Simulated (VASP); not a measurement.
# CaO (Fm-3m) in VASP: single point with r2SCAN

Aim: the single point of CaO with r2SCAN.

All numbers are computed with VASP 6.6.1; they aren't measurements. Logs are shortened: lines on timing, memory, paths and dates and some standing lists are left out, and cuts for length are marked.

## Step 1: The cell of the first run

It takes space group Fm-3m (No. 225, cubic). The conventional cell has a = 4.795 Å, b = 4.795 Å, c = 4.795 Å, α = 90.00°, β = 90.00°, γ = 90.00°. Within 3.2 Å of Ca (site symmetry m-3m) lie 6 O at 2.40 Å. O (site symmetry m-3m) has 6 Ca at 2.40 Å within 3.2 Å.

## Step 2: Single point, r2SCAN

File POSCAR:

```
CaO
1.0
    0.0000000000      2.3975473901      2.3975473901
    2.3975473901      0.0000000000      2.3975473901
    2.3975473901      2.3975473901      0.0000000000
Ca O
1 1
Direct
    0.0000000000      0.0000000000      0.0000000000
    0.5000000000      0.5000000000      0.5000000000
```

File INCAR.step1:

```
SYSTEM = CaO
PREC = Accurate ; ENCUT = 770
ISMEAR = 0 ; SIGMA = 0.01
LREAL = .False. ; LASPH = .True.
NELM = 120 ; ISYM = -1
NBANDS = 15 ; GGA = PE
ALGO = Normal ; EDIFF = 1E-5
LWAVE = .True. ; LCHARG = .False.
GGA_COMPAT = .False.
```

File INCAR.step2:

```
SYSTEM = CaO
PREC = Accurate ; ENCUT = 770
EDIFF = 1E-6 ; ISMEAR = 0
SIGMA = 0.01 ; LREAL = .False.
LASPH = .True. ; NELM = 120
ALGO = Normal ; ISIF = 2
LWAVE = .False. ; LCHARG = .True.
METAGGA = R2SCAN ; LMIXTAU = .True.
LELF = .True. ; LVHAR = .True.
ISYM = -1 ; NBANDS = 15
ISTART = 1 ; GGA_COMPAT = .False.
```

File KPOINTS:

```
explicit points
108
Reciprocal
  0.00000000   0.00000000   0.08333333 2
  0.00000000   0.00000000   0.25000000 2
  0.00000000   0.00000000   0.41666667 2
  0.00000000   0.16666667   0.08333333 2
  0.00000000   0.16666667   0.25000000 2
  0.00000000   0.16666667   0.41666667 2
  0.00000000   0.16666667   0.58333333 2
  0.00000000   0.16666667   0.75000000 2
  0.00000000   0.16666667   0.91666667 2
  0.00000000   0.33333333   0.08333333 2
  0.00000000   0.33333333   0.25000000 2
  0.00000000   0.33333333   0.41666667 2
  0.00000000   0.33333333   0.58333333 2
  0.00000000   0.33333333   0.75000000 2
  0.00000000   0.33333333   0.91666667 2
  0.00000000   0.50000000   0.08333333 2
  0.00000000   0.50000000   0.25000000 2
  0.00000000   0.50000000   0.41666667 2
  0.16666667   0.00000000   0.08333333 2
  0.16666667   0.00000000   0.25000000 2
  0.16666667   0.00000000   0.41666667 2
  0.16666667   0.00000000   0.58333333 2
  0.16666667   0.00000000   0.75000000 2
  0.16666667   0.00000000   0.91666667 2
  0.16666667   0.16666667   0.08333333 2
  0.16666667   0.16666667   0.25000000 2
  0.16666667   0.16666667   0.41666667 2
  0.16666667   0.16666667   0.58333333 2
  0.16666667   0.16666667   0.75000000 2
  0.16666667   0.16666667   0.91666667 2
  0.16666667   0.33333333   0.08333333 2
  0.16666667   0.33333333   0.25000000 2
  0.16666667   0.33333333   0.41666667 2
  0.16666667   0.33333333   0.58333333 2
  0.16666667   0.33333333   0.75000000 2
  0.16666667   0.33333333   0.91666667 2
  0.16666667   0.50000000   0.08333333 2
  0.16666667   0.50000000   0.25000000 2
  0.16666667   0.50000000   0.41666667 2
  0.16666667   0.50000000   0.58333333 2
  0.16666667   0.50000000   0.75000000 2
  0.16666667   0.50000000   0.91666667 2
  0.16666667   0.66666667   0.08333333 2
  0.16666667   0.66666667   0.25000000 2
  0.16666667   0.66666667   0.41666667 2
  0.16666667   0.66666667   0.58333333 2
  0.16666667   0.66666667   0.75000000 2
  0.16666667   0.66666667   0.91666667 2
  0.16666667   0.83333333   0.08333333 2
  0.16666667   0.83333333   0.25000000 2
  0.16666667   0.83333333   0.41666667 2
  0.16666667   0.83333333   0.58333333 2
  0.16666667   0.83333333   0.75000000 2
  0.16666667   0.83333333   0.91666667 2
  0.33333333   0.00000000   0.08333333 2
  0.33333333   0.00000000   0.25000000 2
  0.33333333   0.00000000   0.41666667 2
  0.33333333   0.00000000   0.58333333 2
  0.33333333   0.00000000   0.75000000 2
  0.33333333   0.00000000   0.91666667 2
  0.33333333   0.16666667   0.08333333 2
  0.33333333   0.16666667   0.25000000 2
  0.33333333   0.16666667   0.41666667 2
  0.33333333   0.16666667   0.58333333 2
  0.33333333   0.16666667   0.75000000 2
  0.33333333   0.16666667   0.91666667 2
  0.33333333   0.33333333   0.08333333 2
  0.33333333   0.33333333   0.25000000 2
  0.33333333   0.33333333   0.41666667 2
  0.33333333   0.33333333   0.58333333 2
  0.33333333   0.33333333   0.75000000 2
  0.33333333   0.33333333   0.91666667 2
  0.33333333   0.50000000   0.08333333 2
  0.33333333   0.50000000   0.25000000 2
  0.33333333   0.50000000   0.41666667 2
  0.33333333   0.50000000   0.58333333 2
  0.33333333   0.50000000   0.75000000 2
  0.33333333   0.50000000   0.91666667 2
  0.33333333   0.66666667   0.08333333 2
  0.33333333   0.66666667   0.25000000 2
  0.33333333   0.66666667   0.41666667 2
  0.33333333   0.66666667   0.58333333 2
  0.33333333   0.66666667   0.75000000 2
  0.33333333   0.66666667   0.91666667 2
  0.33333333   0.83333333   0.08333333 2
  0.33333333   0.83333333   0.25000000 2
  0.33333333   0.83333333   0.41666667 2
  0.33333333   0.83333333   0.58333333 2
  0.33333333   0.83333333   0.75000000 2
  0.33333333   0.83333333   0.91666667 2
  0.50000000   0.00000000   0.08333333 2
  0.50000000   0.00000000   0.25000000 2
  0.50000000   0.00000000   0.41666667 2
  0.50000000   0.16666667   0.08333333 2
  0.50000000   0.16666667   0.25000000 2
  0.50000000   0.16666667   0.41666667 2
  0.50000000   0.16666667   0.58333333 2
  0.50000000   0.16666667   0.75000000 2
  0.50000000   0.16666667   0.91666667 2
  0.50000000   0.33333333   0.08333333 2
  0.50000000   0.33333333   0.25000000 2
  0.50000000   0.33333333   0.41666667 2
  0.50000000   0.33333333   0.58333333 2
  0.50000000   0.33333333   0.75000000 2
  0.50000000   0.33333333   0.91666667 2
  0.50000000   0.50000000   0.08333333 2
  0.50000000   0.50000000   0.25000000 2
  0.50000000   0.50000000   0.41666667 2
```

Potentials or basis: VASP PAW PBE potentials, release 64 (Ca_sv, O).

Run with:

```
cat potpaw_PBE.64/Ca_sv/POTCAR potpaw_PBE.64/O/POTCAR > POTCAR
cp INCAR.step1 INCAR
mpirun -np 1 vasp_std > vasp.out
cp INCAR.step2 INCAR
mpirun -np 1 vasp_std > vasp.out
```

OUTCAR:

```text
SYSTEM = CaO
   PREC = Accurate
   ENCUT = 770
   EDIFF = 1E-6
   ISMEAR = 0
   LREAL = .False.
   LASPH = .True.
   NELM = 120
   ISIF = 2
   METAGGA = R2SCAN
   ISYM = -1
   ISTART = 1

 ion  position               nearest neighbor table
   1  0.000  0.000  0.000-   2 2.40   2 2.40   2 2.40   2 2.40   2 2.40   2 2.40
   2  0.500  0.500  0.500-   1 2.40   1 2.40   1 2.40   1 2.40   1 2.40   1 2.40

IMPORTANT INFORMATION: All symmetrisations will be switched off!
NOSYMM: (Re-)initialisation of all symmetry stuff for point group C_1.

----------------------------------------------------------------------------------------

                                     Primitive cell

  volume of cell :      27.5633

  direct lattice vectors                    reciprocal lattice vectors
     0.000000000  2.397547390  2.397547390    -0.208546451  0.208546451  0.208546451
     2.397547390  0.000000000  2.397547390     0.208546451 -0.208546451  0.208546451
     2.397547390  2.397547390  0.000000000     0.208546451  0.208546451 -0.208546451

  length of vectors
     3.390644036  3.390644036  3.390644036     0.361213049  0.361213049  0.361213049

  position of ions in fractional coordinates (direct lattice)
     0.000000000  0.000000000  0.000000000
     0.500000000  0.500000000  0.500000000

  ion indices of the primitive-cell ions
   primitive index   ion index
                 1           1
                 2           2

----------------------------------------------------------------------------------------

 KPOINTS: explicit points

Read explicit list of k-points.

 Found    108 k-points:

 Following reciprocal coordinates:
            Coordinates               Weight
  0.000000  0.000000  0.083333      0.009259
  0.000000  0.000000  0.250000      0.009259
  0.000000  0.000000  0.416667      0.009259
  0.000000  0.166667  0.083333      0.009259
  0.000000  0.166667  0.250000      0.009259
  0.000000  0.166667  0.416667      0.009259
[... 16 lines left out ...]
  0.166667  0.000000  0.750000      0.009259
  0.166667  0.000000  0.916667      0.009259
 [... further k-points ...]
   k-points           NKPTS =    108   k-points in BZ     NKDIM =    108   number of bands    NBANDS=     15
   number of dos      NEDOS =    301   number of ions     NIONS =      2
   total plane-waves  NPLWV =  32768
   dimension x,y,z NGX =    32 NGY =   32 NGZ =   32
   dimension x,y,z NGXF=    64 NGYF=   64 NGZF=   64
   ions per type =               1   1
   NGX,Y,Z   is equivalent  to a cutoff of  15.69, 15.69, 15.69 a.u.
   NGXF,Y,Z  is equivalent  to a cutoff of  31.38, 31.38, 31.38 a.u.
 SYSTEM =  CaO
   PREC   = accura    normal or accurate (medium, high low for compatibility)
   ISTART =      1    job   : 0-new  1-cont  2-samecut
   ICHARG =      0    charge: 1-file 2-atom 10-const
   ISPIN  =      1    spin polarized calculation?
   LNONCOLLINEAR =      F non collinear calculations
   LSORBIT =      F    spin-orbit coupling
   LASPH  =      T    aspherical Exc in radial PAW
   ENCUT  =  770.0 eV  56.59 Ry    7.52 a.u.   7.67  7.67  7.67*2*pi/ulx,y,z
   NELM   =    120;   NELMIN=  2; NELMDL=  0     # of ELM steps
   EDIFF  = 0.1E-05   stopping-criterion for ELM
   LREAL  =      F    real-space projection
   EDIFFG = 0.1E-04   stopping-criterion for IOM
   NSW    =      0    number of steps for IOM
   IBRION =     -1    ionic relax: 0-MD 1-quasi-New 2-CG
   NFREE  =      0    steps in history (QN), initial steepest desc. (CG)
   ISIF   =      2    stress and relaxation
   ISYM   =     -1    0-nonsym 1-usesym 2-fastsym
   POTIM  = 0.5000    time-step for ionic-motion
   TEBEG  =    0.0;   TEEND  =   0.0 temperature during run
   PSTRESS=    0.0 pullay stress
   NELECT =      16.0000    total number of electrons
   NUPDOWN=      -1.0000    fix difference up-down
   EMIN   =  10.00;   EMAX   =-10.00  energy-range for DOS
   EFERMI =   0.00;   METHOD = LEGACY
   ISMEAR =     0;   SIGMA  =   0.01  broadening in eV -4-tet -1-fermi 0-gaus
   EFERMI_NEDOS =   21; number of points for ismear=-14 and -15
   IALGO  =     38    algorithm
   IMIX   =      4    mixing-type and parameters
     AMIX     =   0.40;   BMIX     =  1.00
     AMIX_MAG =   1.60;   BMIX_MAG =  1.00
  volume/ion in A,a.u.               =      13.78        93.00
  Fermi-wavevector in a.u.,A,eV,Ry     =   1.365644  2.580694 25.374656  1.864985
  Thomas-Fermi vector in A             =   2.491855
   LORBIT       =      0    0 simple, 1 ext, 2 COOP (PROOUT), +10 PAW based schemes
   METAGGA = R2SCAN    functional components
   LHFCALC =     F    Hartree Fock is set to
   AEXX    =    0.0000 exact exchange contribution
   IVDW    =     0    specifies the selected vdW correction
   LEPSILON=     F    determine dielectric tensor
   LRPA    =     F    only Hartree local field effects (RPA)
 non-spin polarized calculation
 Gauss-broadening in eV      SIGMA  =   0.01
  energy-cutoff  :      770.00
  volume of cell :       27.56
 maximum number of plane-waves:      1351
 NGX is ok and might be reduce to    32

 number of electron      15.9999999 magnetization

 Free energy of the ion-electron system (eV)
  ---------------------------------------------------
  ext. energy  EPLUGINS =         0.00000000
  ---------------------------------------------------
  free energy    TOTEN  =       -19.46031374 eV

  energy without entropy =      -19.46031374  energy(sigma->0) =      -19.46031374

 E-fermi :   2.0448     XC(G=0): -11.1106

 val. band max:        1.9528149248   @ k =   0.0000   0.0000   0.0833
 cond. band min:       6.4768676111   @ k =   0.5000   0.5000   0.0833
 fundamental gap:      4.5240526863
 Fermi energy:         2.0447636316

 k-point     1 :       0.0000    0.0000    0.0833
  band No.  band energies     occupation
      1     -36.9656      2.00000
      2     -16.9793      2.00000
      3     -16.8629      2.00000
      4     -16.8629      2.00000
      5     -14.3100      2.00000
      6       1.8032      2.00000
      7       1.9528      2.00000
      8       1.9528      2.00000
      9       7.8645      0.00000
     10       8.8958      0.00000
     11       9.0484      0.00000
     12       9.0484      0.00000
     13      10.7059      0.00000
     14      10.7059      0.00000
     15      18.1769      0.00000

 k-point     2 :       0.0000    0.0000    0.2500
  band No.  band energies     occupation
      1     -36.9204      2.00000
      2     -17.5818      2.00000
      3     -16.8853      2.00000
      4     -16.8853      2.00000
      5     -13.6793      2.00000
      6       0.5419      2.00000
      7       1.3879      2.00000
      8       1.3879      2.00000
      9       8.9557      0.00000
     10       9.7021      0.00000
     11       9.9166      0.00000
     12       9.9166      0.00000
     13      11.8221      0.00000
     14      11.8221      0.00000
     15      18.8861      0.00000

 k-point     3 :       0.0000    0.0000    0.4167
  band No.  band energies     occupation
      1     -36.8747      2.00000
      2     -18.0375      2.00000
      3     -16.9074      2.00000
      4     -16.9074      2.00000
      5     -13.1910      2.00000
      6      -0.4340      2.00000
      7       0.9082      2.00000
      8       0.9082      2.00000
      9       9.6012      0.00000
     10      10.9581      0.00000
     11      10.9581      0.00000
     12      11.1694      0.00000
     13      13.0726      0.00000
     14      13.0726      0.00000
     15      17.6115      0.00000
[... 343 lines left out ...]
 k-point    23 :       0.1667    0.0000    0.7500
  band No.  band energies     occupation
      1     -36.8883      2.00000
      2     -17.7433      2.00000
      3     -17.0348      2.00000
      4     -16.8873      2.00000
      5     -13.4776      2.00000
      6       0.0805      2.00000
      7       1.0150      2.00000
      8       1.3642      2.00000
      9       8.9291      0.00000
     10      10.1157      0.00000
     11      10.1990      0.00000
     12      11.0245      0.00000
     13      12.6977      0.00000
     14      12.8646      0.00000
     15      18.6414      0.00000

 k-point    24 :       0.1667    0.0000    0.9167
  band No.  band energies     occupation
      1     -36.9333      2.00000
      2     -17.3966      2.00000
      3     -16.9195      2.00000
      4     -16.8643      2.00000
      5     -13.8599      2.00000
      6       0.8529      2.00000
      7       1.4623      2.00000
      8       1.7185      2.00000
      9       8.7280      0.00000
     10       9.1013      0.00000
     11       9.4613      0.00000
     12       9.9773      0.00000
     13      11.3070      0.00000
     14      11.7153      0.00000
     15      19.0577      0.00000

 [... further k-points ...]

------------------------ aborting loop because EDIFF is reached ----------------------------------------

  FORCE on cell =-STRESS in cart. coord.  units (eV):
  Direction    XX          YY          ZZ          XY          YZ          ZX
  --------------------------------------------------------------------------------------
  -------------------------------------------------------------------------------------
  Total        0.1767181      0.1767181      0.1767183     -0.0002211      0.0002349      0.0002349
  in kB       10.2721179     10.2721204     10.2721305     -0.0128523      0.0136547      0.0136554
  external PRESSURE =      10.2721229 kB  Pullay stress =       0.0000000 kB

 VOLUME and BASIS-vectors are now :
 -----------------------------------------------------------------------------
  energy-cutoff  :      770.00
  volume of cell :       27.56
      direct lattice vectors                 reciprocal lattice vectors
     0.000000000  2.397547390  2.397547390    -0.208546451  0.208546451  0.208546451
     2.397547390  0.000000000  2.397547390     0.208546451 -0.208546451  0.208546451
     2.397547390  2.397547390  0.000000000     0.208546451  0.208546451 -0.208546451

 POSITION                                       TOTAL-FORCE (eV/Angst)
 -----------------------------------------------------------------------------------
      0.00000      0.00000      0.00000         0.000000      0.000000     -0.000000
      2.39755      2.39755      2.39755        -0.000000     -0.000000      0.000000
 -----------------------------------------------------------------------------------
    total drift:                               -0.000000     -0.000000     -0.000000

  FREE ENERGIE OF THE ION-ELECTRON SYSTEM (eV)
  ---------------------------------------------------
  free  energy   TOTEN  =       -19.4603137384 eV

  energy  without entropy=      -19.4603137384  energy(sigma->0) =      -19.46031374
```

Run time: 3.2 min. Hardware: 1 thread of Intel Xeon Platinum 8259CL at 2.50GHz (Skylake/Cascade Lake), shared host; peak memory 0.24 GiB.

What came out:

* Free energy: -19.4603 eV
* Pressure: 1.0 GPa
* Band gap on the k mesh: 4.52 eV (least direct gap 4.86 eV)

Levels at points of the mesh, in eV from the valence-band top:
```csv
k point,band 4,band 5,band 6,band 7,band 8,band 9,band 10,band 11,band 12,band 13
"(0.00, 0.00, 0.08)",-18.82,-16.26,-0.15,0.00,0.00,5.91,6.94,7.10,7.10,8.75
```

Caveat: the PAW data sets were made with another functional, which shifts forces and pressure a little; a shifted mesh leaves out Γ, where band edges can lie. A k mesh can miss the band edges.
